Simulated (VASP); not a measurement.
# LaO in VASP: single point with PBE

Aim: the single point of LaO with PBE.

Program: VASP 6.6.1. These are calculated values, not measurements. Logs are shortened: lines on timing, memory, paths and dates and some standing lists are left out, and cuts for length are marked.

## 1. The cell of the first run

The cell holds a slab with vacuum, 12 atoms: a = 6.846 Å, b = 6.846 Å, c = 20.884 Å, α = 90.00°, β = 90.00°, γ = 120.00°.

## 2. Single point, PBE

INCAR reads:

```
ALGO = Normal
DIPOL = 0.5 0.5 0.396
EDIFF = 1E-6
ENCUT = 520
GGA = PE
GGA_COMPAT = F
IDIPOL = 3
ISIF = 2
ISMEAR = 0
LASPH = T
LCHARG = F
LDIPOL = T
LMAXMIX = 6
LREAL = F
LWAVE = F
NBANDS = 63
NELM = 200
NELMDL = -8
PREC = Accurate
SIGMA = 0.05
```

KPOINTS reads:

```
k-points
0
Gamma
  6 6 1
```

POSCAR reads:

```
LaO
1.0
    0.0000000000      6.8458648480      0.0000000000
   -5.9286928692     -3.4229324240      0.0000000000
    0.0000000000      0.0000000000     20.8842752580
O La
6 6
Direct
    0.6666666667      0.6666666667      0.3399794575
    0.3333333333      1.0000000000      0.3105782531
    0.0000000000      0.3333333333      0.3099195608
    0.2821021344      0.6561622202      0.4216487274
    0.0407267525      0.0512311990      0.4216487274
    0.6771711132      0.2926065809      0.4216487274
    0.3155835543      0.3149811773      0.3468292229
    1.0183521560      0.6672690437      0.3468292229
    0.6660642897      1.0177497791      0.3468292229
    0.6666666667      0.6666666667      0.4804387365
    0.3333333333      1.0000000000      0.5121820583
    0.0000000000      0.3333333333      0.4903653704
```

Potentials or basis: VASP PAW PBE potentials, release 64 (O, La).

Started as:

```bash
$ cat potpaw_PBE.64/O/POTCAR potpaw_PBE.64/La/POTCAR > POTCAR
$ mpirun -np 1 vasp_std > vasp.out
```

OUTCAR:

```text
EDIFF = 1E-6
   ENCUT = 520
   GGA = PE
   ISIF = 2
   ISMEAR = 0
   LASPH = T
   LREAL = F
   NELM = 200
   NELMDL = -8
   PREC = Accurate

 ion  position               nearest neighbor table
   1  0.667  0.667  0.340-   8 2.41   9 2.41   7 2.41
   2  0.333  0.000  0.311-   8 2.35   7 2.35   9 2.35
   3  0.000  0.333  0.310-   9 2.36   7 2.36   8 2.36
   4  0.282  0.656  0.422-   8 2.42  12 2.53
   5  0.041  0.051  0.422-   7 2.42  12 2.53
   6  0.677  0.293  0.422-   9 2.42  12 2.53
   7  0.316  0.315  0.347-   2 2.35   3 2.36   1 2.41   5 2.42
   8  0.018  0.667  0.347-   2 2.35   3 2.36   1 2.41   4 2.42
   9  0.666  0.018  0.347-   2 2.35   3 2.36   1 2.41   6 2.42
  10  0.667  0.667  0.480-
  11  0.333  0.000  0.512-
  12  0.000  0.333  0.490-   5 2.53   6 2.53   4 2.53

  LATTYP: Found a hexagonal cell.
 ALAT       =     6.8458648480
 C/A-ratio  =     3.0506408937

  Lattice vectors:

 A1 = (   0.0000000000,   6.8458648480,   0.0000000000)
 A2 = (  -5.9286928692,  -3.4229324240,   0.0000000000)
 A3 = (   0.0000000000,   0.0000000000,  20.8842752580)

Analysis of symmetry for initial positions (statically):
=====================================================================
 Subroutine PRICEL returns:
 Original cell was already a primitive cell.

 Routine SETGRP: Setting up the symmetry group for a
 hexagonal supercell.

 Subroutine GETGRP returns: Found  3 space group operations
 (whereof  1 operations were pure point group operations)
 out of a pool of 24 trial point group operations.

The static configuration has the point symmetry C_1 .
 The point group associated with its full space group is C_3 .

Analysis of symmetry for dynamics (positions and initial velocities):
=====================================================================
 Subroutine PRICEL returns:
 Original cell was already a primitive cell.

 Routine SETGRP: Setting up the symmetry group for a
 hexagonal supercell.

 Subroutine GETGRP returns: Found  3 space group operations
 (whereof  1 operations were pure point group operations)
 out of a pool of 24 trial point group operations.

The dynamic configuration has the point symmetry C_1 .
 The point group associated with its full space group is C_3 .

 Subroutine INISYM returns: Found  3 space group operations
 (whereof  1 operations are pure point group operations),
 and found     1 'primitive' translations

----------------------------------------------------------------------------------------

                                     Primitive cell

  volume of cell :     847.6307

  direct lattice vectors                    reciprocal lattice vectors
     0.000000000  6.845864848  0.000000000    -0.084335622  0.146073582  0.000000000
    -5.928692869 -3.422932424  0.000000000    -0.168671244  0.000000000  0.000000000
     0.000000000  0.000000000 20.884275258     0.000000000  0.000000000  0.047882916

  length of vectors
     6.845864848  6.845864848 20.884275258     0.168671244  0.168671244  0.047882916

  position of ions in fractional coordinates (direct lattice)
     0.666666667  0.666666667  0.339979458
     0.333333333  0.000000000  0.310578253
     0.000000000  0.333333333  0.309919561
     0.282102134  0.656162220  0.421648727
     0.040726752  0.051231199  0.421648727
     0.677171113  0.292606581  0.421648727
     0.315583554  0.314981177  0.346829223
     0.018352156  0.667269044  0.346829223
     0.666064290  0.017749779  0.346829223
     0.666666667  0.666666667  0.480438736
     0.333333333  0.000000000  0.512182058
     0.000000000  0.333333333  0.490365370

  ion indices of the primitive-cell ions
   primitive index   ion index
                 1           1
                 2           2
                 3           3
                 4           4
                 5           5
                 6           6
                 7           7
                 8           8
                 9           9
                10          10
                11          11
                12          12

----------------------------------------------------------------------------------------

 KPOINTS: k-points

Automatic generation of k-mesh.
 Grid dimensions read from file:
 generate k-points for:    6    6    1

 Generating k-lattice:

  Cartesian coordinates                     Fractional coordinates (reciprocal lattice)
    -0.014055937  0.024345597  0.000000000     0.166666667  0.000000000  0.000000000
    -0.028111874  0.000000000  0.000000000     0.000000000  0.166666667  0.000000000
     0.000000000  0.000000000  0.047882916     0.000000000  0.000000000  1.000000000

  Length of vectors
     0.028111874  0.028111874  0.047882916

  Shift w.r.t. Gamma in fractional coordinates (k-lattice)
     0.000000000  0.000000000  0.000000000

 Subroutine IBZKPT returns following result:
 ===========================================

 Found      8 irreducible k-points:

 Following reciprocal coordinates:
            Coordinates               Weight
  0.000000  0.000000  0.000000      1.000000
  0.166667  0.000000  0.000000      6.000000
  0.333333  0.000000  0.000000      6.000000
  0.500000  0.000000  0.000000      3.000000
  0.166667  0.166667  0.000000      6.000000
  0.333333  0.166667  0.000000      6.000000
 -0.333333  0.500000  0.000000      6.000000
  0.333333  0.333333  0.000000      2.000000
   k-points           NKPTS =      8   k-points in BZ     NKDIM =      8   number of bands    NBANDS=     63
   number of dos      NEDOS =    301   number of ions     NIONS =     12
   total plane-waves  NPLWV = 466560
   dimension x,y,z NGX =    54 NGY =   54 NGZ =  160
   dimension x,y,z NGXF=   108 NGYF=  108 NGZF=  320
   ions per type =               6   6
   NGX,Y,Z   is equivalent  to a cutoff of  13.11, 13.11, 12.74 a.u.
   NGXF,Y,Z  is equivalent  to a cutoff of  26.23, 26.23, 25.47 a.u.
 SYSTEM =  unknown system
   PREC   = accura    normal or accurate (medium, high low for compatibility)
   ISTART =      0    job   : 0-new  1-cont  2-samecut
   ICHARG =      2    charge: 1-file 2-atom 10-const
   ISPIN  =      1    spin polarized calculation?
   LNONCOLLINEAR =      F non collinear calculations
   LSORBIT =      F    spin-orbit coupling
   LASPH  =      T    aspherical Exc in radial PAW
   ENCUT  =  520.0 eV  38.22 Ry    6.18 a.u.  12.73 12.73 38.83*2*pi/ulx,y,z
   NELM   =    200;   NELMIN=  2; NELMDL= -8     # of ELM steps
   EDIFF  = 0.1E-05   stopping-criterion for ELM
   LREAL  =      F    real-space projection
   EDIFFG = 0.1E-04   stopping-criterion for IOM
   NSW    =      0    number of steps for IOM
   IBRION =     -1    ionic relax: 0-MD 1-quasi-New 2-CG
   NFREE  =      0    steps in history (QN), initial steepest desc. (CG)
   ISIF   =      2    stress and relaxation
   ISYM   =      2    0-nonsym 1-usesym 2-fastsym
   POTIM  = 0.5000    time-step for ionic-motion
   TEBEG  =    0.0;   TEEND  =   0.0 temperature during run
   PSTRESS=    0.0 pullay stress
   NELECT =     102.0000    total number of electrons
   NUPDOWN=      -1.0000    fix difference up-down
   EMIN   =  10.00;   EMAX   =-10.00  energy-range for DOS
   EFERMI =   0.00;   METHOD = LEGACY
   ISMEAR =     0;   SIGMA  =   0.05  broadening in eV -4-tet -1-fermi 0-gaus
   EFERMI_NEDOS =   21; number of points for ismear=-14 and -15
   IALGO  =     38    algorithm
   IMIX   =      4    mixing-type and parameters
     AMIX     =   0.40;   BMIX     =  1.00
     AMIX_MAG =   1.60;   BMIX_MAG =  1.00
  volume/ion in A,a.u.               =      70.64       476.67
  Fermi-wavevector in a.u.,A,eV,Ry     =   0.808238  1.527349  8.887990  0.653249
  Thomas-Fermi vector in A             =   1.917006
   LORBIT       =      0    0 simple, 1 ext, 2 COOP (PROOUT), +10 PAW based schemes
   GGA     = PE    functional components
   LHFCALC =     F    Hartree Fock is set to
   AEXX    =    0.0000 exact exchange contribution
   IVDW    =     0    specifies the selected vdW correction
   LEPSILON=     F    determine dielectric tensor
   LRPA    =     F    only Hartree local field effects (RPA)
 non-spin polarized calculation
 Gauss-broadening in eV      SIGMA  =   0.05
  energy-cutoff  :      520.00
  volume of cell :      847.63
 maximum number of plane-waves:     22842
 NGX is ok and might be reduce to    54
   NGX = 25   NGY = 25   NGZ = 77

 dipolmoment           0.000000      0.000000     -0.003836 electrons x Angstroem

 number of electron     102.0000009 magnetization

 dipolmoment           0.000000      0.000000      0.101745 electrons x Angstroem

 Free energy of the ion-electron system (eV)
  ---------------------------------------------------
  ext. energy  EPLUGINS =         0.00000000
  ---------------------------------------------------
  free energy    TOTEN  =       -87.87996058 eV

  energy without entropy =      -87.86692304  energy(sigma->0) =      -87.87344181

 E-fermi :   0.5568     XC(G=0):  -3.7476

 val. band max:        0.5529215336   @ k =   0.1667   0.0000   0.0000
 cond. band min:       0.5709557060   @ k =   0.3333   0.1667   0.0000
 fundamental gap:      0.0180341724
 Fermi energy:         0.5568433605

 k-point     1 :       0.0000    0.0000    0.0000
  band No.  band energies     occupation
      1     -33.2215      2.00000
      2     -33.0239      2.00000
      3     -32.6979      2.00000
      4     -32.1623      2.00000
      5     -32.0241      2.00000
      6     -32.0241      2.00000
[... 55 lines left out ...]
     62       1.5879      0.00000
     63       1.5884      0.00000

 k-point     2 :       0.1667    0.0000    0.0000
  band No.  band energies     occupation
      1     -33.2207      2.00000
      2     -33.0240      2.00000
      3     -32.6987      2.00000
      4     -32.1523      2.00000
      5     -32.0313      2.00000
      6     -32.0275      2.00000
[... 451 lines left out ...]
     62       1.6157      0.00000
     63       1.6454      0.00000

------------------------ aborting loop because EDIFF is reached ----------------------------------------

 vacuum level on the upper side and lower side of the slab       (xc-potential included)         0.067        -0.354

  FORCE on cell =-STRESS in cart. coord.  units (eV):
  Direction    XX          YY          ZZ          XY          YZ          ZX
  --------------------------------------------------------------------------------------
  -------------------------------------------------------------------------------------
  Total      -13.1246072    -13.1246072     -4.6926360      0.0000000      0.0000000      0.0000000
  in kB      -24.8079122    -24.8079122     -8.8699418      0.0000000      0.0000000      0.0000000
  external PRESSURE =     -19.4952554 kB  Pullay stress =       0.0000000 kB

 VOLUME and BASIS-vectors are now :
 -----------------------------------------------------------------------------
  energy-cutoff  :      520.00
  volume of cell :      847.63
      direct lattice vectors                 reciprocal lattice vectors
     0.000000000  6.845864848  0.000000000    -0.084335622  0.146073582  0.000000000
    -5.928692869 -3.422932424  0.000000000    -0.168671244  0.000000000  0.000000000
     0.000000000  0.000000000 20.884275258     0.000000000  0.000000000  0.047882916

 POSITION                                       TOTAL-FORCE (eV/Angst)
 -----------------------------------------------------------------------------------
     -3.95246      2.28195      7.10022        -0.000000      0.000000      0.489695
      0.00000      2.28195      6.48620        -0.000000      0.000000      0.008601
     -1.97623     -1.14098      6.47245        -0.000000      0.000000     -0.015641
     -3.89018     -0.31477      8.80583         0.303388      0.111334      0.298811
     -0.30373      0.10345      8.80583        -0.055276     -0.318409      0.298811
     -1.73477      3.63425      8.80583        -0.248112      0.207075      0.298811
     -1.86743      1.08228      7.24328         0.009464      0.044896      0.151215
     -3.95603     -2.15838      7.24328        -0.043613     -0.014252      0.151215
     -0.10523      4.49903      7.24328         0.034150     -0.030644      0.151215
     -3.95246      2.28195     10.03361        -0.000000      0.000000     -0.329803
      0.00000      2.28195     10.69655        -0.000000      0.000000     -0.984507
     -1.97623     -1.14098     10.24093        -0.000000      0.000000     -0.518423
 -----------------------------------------------------------------------------------
    total drift:                               -0.000001      0.000002     -0.011384

  FREE ENERGIE OF THE ION-ELECTRON SYSTEM (eV)
  ---------------------------------------------------
  free  energy   TOTEN  =       -87.8799605801 eV

  energy  without entropy=      -87.8669230392  energy(sigma->0) =      -87.87344181

 vacuum level on the upper side and lower side of the slab         3.405         2.973
```

Run time: 30 min. Hardware: 1 thread of Oxide Virtual Turin-like, shared host; peak memory 1 GiB.

What came out:

```yaml
Free_energy: -87.8800 eV
Largest_force: 0.985 eV/Å
Band_gap_on_the_k_mesh: zero (bands 51 and 52 overlap by 0.11 eV)
```

Forces on the atoms (eV/Å):
```
O    0.000  0.000  0.490
O    0.000  0.000  0.009
O    0.000  0.000 -0.016
O    0.303  0.111  0.299
O   -0.055 -0.318  0.299
O   -0.248  0.207  0.299
La   0.009  0.045  0.151
La  -0.044 -0.014  0.151
La   0.034 -0.031  0.151
La   0.000  0.000 -0.330
La   0.000  0.000 -0.985
La   0.000  0.000 -0.518
```

Levels at points of the mesh, in eV from the Fermi level:
```csv
k point,band 47,band 48,band 49,band 50,band 51,band 52,band 53,band 54,band 55,band 56
"(0.00, 0.00, 0.00)",-3.03,-3.03,-1.21,0.07,0.07,0.43,0.46,0.46,0.73,0.73
"(0.50, 0.00, 0.00)",-3.24,-3.22,-0.44,-0.39,-0.20,-0.04,0.18,0.37,0.77,0.84
```

Caveat: spin-orbit coupling is left out, which moves the levels of the heavy elements.
